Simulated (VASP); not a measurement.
Wanted: the native input for a VASP 6.6.1 run.

```yaml
Task: single point
Functional: LDA
Potentials_or_basis: VASP PAW LDA potentials, release 64 (Ac, Cu, Ge_d)
Cutoff: 520 eV
k_mesh: 8 × 8 × 8
Occupations: gaussian, width 0.05 eV
Spin: no spin polarisation
Dipole_correction: no
Further_INCAR_settings: ALGO = Normal; EDIFF = 1e-07; NBANDS = 25
```

The structure of AcCuGe lies in POSCAR:

```
AcCuGe
1.0
    4.2212192850      0.0000000000      0.0000000000
   -2.1106096425      3.6556831358      0.0000000000
    0.0000000000      0.0000000000      4.3307850980
Ac Cu Ge
1 1 1
Direct
    0.0000000000      0.0000000000      0.0000000000
    0.6666666667      0.3333333333      0.5000000000
    0.3333333333      0.6666666667      0.5000000000
```

The input as run:

INCAR

```
SYSTEM = AcCuGe
PREC = Accurate ; ENCUT = 520
EDIFF = 1E-7 ; ISMEAR = 0
SIGMA = 0.05 ; LREAL = .False.
LASPH = .True. ; NELM = 100
ALGO = Normal ; ISIF = 2
LWAVE = .False. ; LCHARG = .False.
GGA = CA ; NBANDS = 25
```

KPOINTS

```
regular mesh
0
Gamma
  8 8 8
  0 0 0
```

Potentials or basis: VASP PAW LDA potentials, release 64 (Ac, Cu, Ge_d).

The run is started by

```sh
$ cat potpaw_LDA.64/Ac/POTCAR potpaw_LDA.64/Cu/POTCAR potpaw_LDA.64/Ge_d/POTCAR > POTCAR
$ mpirun -np 1 vasp_std > vasp.out
```

It gave:

The pressure is 0.6 GPa and the band gap on the k mesh is zero (bands 18 and 19 overlap by 1.04 eV).

Caveat: spin-orbit coupling is left out, which moves the levels of the heavy elements.

Run time: 48 s on 1 thread of Intel(R) Xeon(R) Platinum 8488C (Sapphire Rapids), on a shared host, peak memory 0.23 GiB.
